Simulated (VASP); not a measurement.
La3Ag:

```xyz
4
Lattice="5.4800 0.0000 0.0000 0.0000 5.4800 0.0000 0.0000 0.0000 5.4800" Properties=species:S:1:pos:R:3 pbc="T T T"
Ag    0.0000    0.0000    0.0000
La    2.7400    0.0000    0.0000
La    0.0000    0.0000    2.7400
La    0.0000    2.7400    0.0000
```

```yaml
Program: VASP 6.6.1
Task: relaxation of cell and atoms
Functional: LDA
Potentials_or_basis: VASP PAW LDA potentials, release 64 (Ag, La)
Cutoff: 500 eV
k_mesh: 4 × 4 × 4
Occupations: gaussian, width 0.05 eV
Spin: no spin polarisation
```

At the start: pressure 6.9 GPa; volume 41.14 Å³/atom.

Problem. How do energy, volume and symmetry change on relaxing?

Solution. Over 3 steps the energy falls by 137.0 meV/atom and the volume is 48.39 Å³/atom (+17.6 %); space group Pm-3m (No. 221, to 0.1 Å) before and after.

Step by step:
```csv
step,energy change (eV),largest force (eV/Å),pressure (GPa),volume (Å³)
1,0.0000,0.0000,6.90,164.57
2,-0.4251,0.0000,-2.18,210.45
3,-0.5481,0.0000,0.01,193.54
```

Final structure:
```
Ag La
1.0
     5.78441    0.00000    0.00000
     0.00000    5.78441    0.00000
     0.00000    0.00000    5.78441
Ag La
1 3
Cartesian
  0.0000 0.0000 0.0000
  2.8922 0.0000 0.0000
  0.0000 0.0000 2.8922
  0.0000 2.8922 0.0000
```

Caveat: the volume moved by over 15 % at a fixed basis, so the end points are rough.

The LDA cell relaxation behind this (4 atoms in its input) took 4.5 min (wall time) on one MPI rank of Intel Xeon 8481C. Command: `mpirun -np 1 vasp_std > vasp.out`. The host was shared, so the time is rough.
